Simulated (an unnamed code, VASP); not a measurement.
One calculation of Ge2Sb2Te5, two programs

```
Ge Sb Te
1.0
     4.13494    0.00000    0.00000
    -2.06747    3.58096    0.00000
     0.00000    0.00000   17.33542
Ge Sb Te
2 2 5
Cartesian
  0.0000 2.3873 7.8258
  2.0675 1.1937 9.5096
  0.0000 2.3873 1.9727
  2.0675 1.1937 15.3628
  0.0000 0.0000 0.0000
  0.0000 2.3873 13.6043
  2.0675 1.1937 3.7311
  0.0000 0.0000 6.3999
  0.0000 0.0000 10.9355
```

Alike in both runs: task single point; functional LDA; k mesh 10 × 10 × 2; occupations gaussian, width 0.05 eV; no spin polarisation.

|  | VASP | unnamed code |
| --- | --- | --- |
| version | VASP 6.6.1 | unnamed code |
| potentials or method | VASP PAW LDA potentials, release 64 (Ge_d, Sb, Te) | scalar-relativistic, plane waves, PAW |
| plane-wave cutoff (eV) | 500 | 420 |
| valence electrons in the cell | 68 | 138 |

```csv
,VASP,unnamed code,unnamed code less VASP
rms of the force components (eV/Å),0.049,0.063,+0.0145
```

LDA's correlation is that of Perdew and Zunger in VASP and of Perdew and Wang (1992) in the unnamed code. Atom by atom the forces differ by 0.021 eV/Å (rms over components). VASP's potentials hold 68 valence electrons a cell and the unnamed code's 138, so a difference there can come from the potentials and not from the codes.

Neither program's run includes spin-orbit coupling.

Time and hardware:

|  | VASP | unnamed code |
| --- | --- | --- |
| wall time | not given | 4.9 s |
| run on | 1 core | 5 threads |
| processor | virtual AMD Turin | Intel Xeon at 2.3 GHz |
| launch command | `mpirun -np 1 vasp_std > vasp.out` | `dft run input.yaml --threads 5 --pin off --max-ram 8192MiB --backend cpu --events-out ev --progress --plain --runs-dir out` |

Each time is that of a single run on a shared host, so it is rough. A time includes anything else that the run computed. The unnamed code was a development build. These times show the scale of the cost.
